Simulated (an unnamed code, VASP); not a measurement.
# Pd in VASP and in the unnamed code

```
CELL_PARAMETERS angstrom
1.47855 0.85364 1.90929
-1.47855 0.85364 1.90929
0.00000 -1.70728 1.90929
ATOMIC_POSITIONS crystal
Pd 0.00000 0.00000 0.00000
```

Alike in both runs: task relaxation of cell and atoms; functional PBEsol; k mesh 9 × 9 × 9; occupations gaussian, width 0.1 eV; no spin polarisation.

|  | VASP | unnamed code |
| --- | --- | --- |
| version | VASP 6.6.1 | unnamed code |
| potentials or method | VASP PAW PBE potentials, release 64 (Pd), cutoff 500 eV | scalar-relativistic, plane waves, PAW |
| valence electrons in the cell | 10 | 18 |

|  | VASP | unnamed code | unnamed code less VASP |
| --- | --- | --- | --- |
| gap on the k mesh at the Fermi level, each at its own relaxed structure (eV) | none | none | - |
| relaxed volume (Å³/atom) | 14.49 | 14.53 | +0.034 |
| relaxed cell length with the largest relative difference (Å) | 2.735 | 2.739 | +0.0039 |

VASP's potentials were made for PBE, not for PBEsol. A gap of «none» marks a metal or a gap that the smearing closes. VASP's potentials hold 10 valence electrons a cell and the unnamed code's 18, so a difference there can come from the potentials and not from the codes.
